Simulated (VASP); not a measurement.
Wanted: the native input for a VASP 6.6.1 run.

```yaml
Task: electric field gradients
Functional: PBE
Potentials_or_basis: VASP PAW PBE potentials, release 64 (Sn_d, O)
Cutoff: 520 eV
k_mesh: 14 × 14 × 14
Occupations: fermi-dirac, width 0.03 eV
Spin: no spin polarisation
Dipole_correction: no
Further_INCAR_settings: ALGO = Normal; EDIFF = 1e-08; NBANDS = 17
```

The structure of SnO (rocksalt type) lies in POSCAR:

```
SnO
1.0
    0.0000000000      2.5589822715      2.5589822715
    2.5589822715      0.0000000000      2.5589822715
    2.5589822715      2.5589822715      0.0000000000
Sn O
1 1
Direct
    0.0000000000      0.0000000000      0.0000000000
    0.5000000000      0.5000000000      0.5000000000
```

One way to write it, as run:

INCAR

```
SYSTEM = SnO
PREC = Accurate
ENCUT = 520
EDIFF = 1E-8
ISMEAR = -1
SIGMA = 0.03
LREAL = .FALSE.
LASPH = .TRUE.
NELM = 60
ALGO = Normal
ISIF = 2
LWAVE = .FALSE.
LCHARG = .FALSE.
GGA = PE
LEFG = .TRUE.
NBANDS = 17
```

KPOINTS

```
Automatic mesh
0
G
  14 14 14
  0 0 0
```

Potentials or basis: VASP PAW PBE potentials, release 64 (Sn_d, O).

The run is started by

```console
$ cat potpaw_PBE.64/Sn_d/POTCAR potpaw_PBE.64/O/POTCAR > POTCAR
$ mpirun -np 1 vasp_std > vasp.out
```

Results of the run:

```yaml
Pressure: 0.0 GPa
Band_gap_on_the_k_mesh: 0.12 eV, indirect (least direct gap 0.14 eV)
```

Caveat: without QUAD_EFG the Cq values of the log hold for a quadrupole moment of 1 mb, not for the nuclei; spin-orbit coupling is left out, which moves the levels of the heavy elements.

Wall time 54 s on 1 thread of Intel(R) Xeon(R) 6975P-C (Granite Rapids), with other jobs on the host, peak memory 0.19 GiB.
